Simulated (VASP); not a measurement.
Input of a VASP 6.6.1 run:

File INCAR:

```
PREC = Accurate
ENCUT = 400
EDIFF = 1E-6
ISMEAR = 0
SIGMA = 0.1
LREAL = F
LASPH = T
NELM = 120
ALGO = Normal
ISIF = 2
LWAVE = F
LCHARG = F
GGA = PS
NBANDS = 38
GGA_COMPAT = F
NELMDL = -8
```

File KPOINTS:

```
regular mesh
0
Gamma
  3 3 1
```

POSCAR

```
Al6Cl
1.0
    5.7275650000      0.0000000000      0.0000000000
    2.8637820000      4.9602170000      0.0000000000
    0.0000000000      0.0000000000     16.6765370000
Al Cl
12 2
Direct
    0.1666667000      0.1666667000      0.0599645000
    0.6666667000      0.1666667000      0.0599645000
    0.1666667000      0.6666667000      0.0599645000
    0.6666667000      0.6666667000      0.0599645000
   -0.1770955176      0.3381922318      0.1951138299
    0.3213252839      0.3393335918      0.1987532245
   -0.1770418565      0.8386712371      0.1952128072
    0.3312106723      0.8343139278      0.1971264011
   -0.0143376583      0.0073024040      0.3249369761
    0.5023777185      0.0087965084      0.3330307599
    0.0181687607      0.4907837476      0.3362214637
    0.5021596534      0.4891006085      0.3331008678
    0.2042681291      0.3989333519      0.4612315059
    0.5405574208     -0.2695408063      0.4435256769
```

Potentials or basis: VASP PAW PBE potentials, release 64 (Al, Cl).

Run with:

```console
$ cat potpaw_PBE.64/Al/POTCAR potpaw_PBE.64/Cl/POTCAR > POTCAR
$ mpirun -np 1 vasp_std > vasp.out
```

Q: Predict the largest force.

A: 0.314 eV/Å.

Q: Predict the band gap on the k mesh.

A: Zero (bands 25 and 26 overlap by 0.24 eV).

Forces on the atoms (eV/Å):
```
Al  -0.170 -0.265 -0.003
Al   0.125 -0.074 -0.166
Al   0.144  0.279 -0.001
Al  -0.088  0.052  0.081
Al   0.003  0.008  0.006
Al   0.001 -0.001  0.012
Al  -0.007 -0.007  0.002
Al   0.005  0.000  0.020
Al  -0.001  0.005  0.005
Al  -0.008 -0.006  0.010
Al  -0.005  0.002  0.014
Al   0.004  0.009  0.013
Cl  -0.002  0.000 -0.007
Cl  -0.001 -0.002  0.012
```

Caveat: the k points lie up to 0.42 Å⁻¹ apart; there is no dipole correction, which matters where the two faces differ; the PAW data sets were made with another functional, which shifts forces and pressure a little.

Run time: the PBEsol single point behind this (14 atoms in its input) needed 3.1 min of wall time on one MPI rank of Intel Xeon 8481C. The host was shared with other jobs, which can slow a run.
